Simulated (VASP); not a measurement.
## InSb3: single point with PBEsol

The system is InSb3.

```xyz
4
Lattice="4.8064 0.0000 0.0000 0.0000 4.8064 0.0000 0.0000 0.0000 4.8064" Properties=species:S:1:pos:R:3 pbc="T T T"
Sb    2.4032    2.4032    0.0000
Sb    0.0000    2.4032    2.4032
Sb    2.4032    0.0000    2.4032
In    0.0000    0.0000    0.0000
```

```
Program                : VASP 6.6.1
Task                   : single point
Functional             : PBEsol
Potentials or basis    : VASP PAW PBE potentials, release 64 (Sb, In_d)
Cutoff                 : 500 eV
k mesh                 : 8 × 8 × 8
Occupations            : gaussian, width 0.02 eV
Spin                   : no spin polarisation
Dipole correction      : no
Further INCAR settings : ALGO = Normal; EDIFF = 1e-06; NBANDS = 22
```

```yaml
Pressure: -2.5 GPa
Band_gap_on_the_k_mesh: zero (bands 14 and 15 overlap by 4.60 eV)
```

Levels at points of the mesh, in eV from the Fermi level:
| k point | band 12 | band 13 | band 14 | band 15 | band 16 | band 17 |
| --- | --- | --- | --- | --- | --- | --- |
| (0.00, 0.00, 0.00) | -3.59 | 0.46 | 0.46 | 0.46 | 1.74 | 1.74 |
| (0.50, 0.00, 0.00) | -2.09 | -2.09 | -1.10 | -0.84 | 2.01 | 2.18 |
| (0.50, 0.50, 0.00) | -1.63 | -1.33 | -1.09 | -1.09 | -0.45 | 1.05 |
| (0.50, 0.50, 0.50) | -4.96 | -4.79 | 3.51 | 3.51 | 3.59 | 3.59 |

Wall time 65 s on 1 thread of Intel(R) Xeon(R) Processor (Emerald Rapids), with other jobs on the host, peak memory 0.24 GiB.

Caveat: the PAW data sets were made with another functional, which shifts forces and pressure a little; spin-orbit coupling is left out, which moves the levels of the heavy elements.
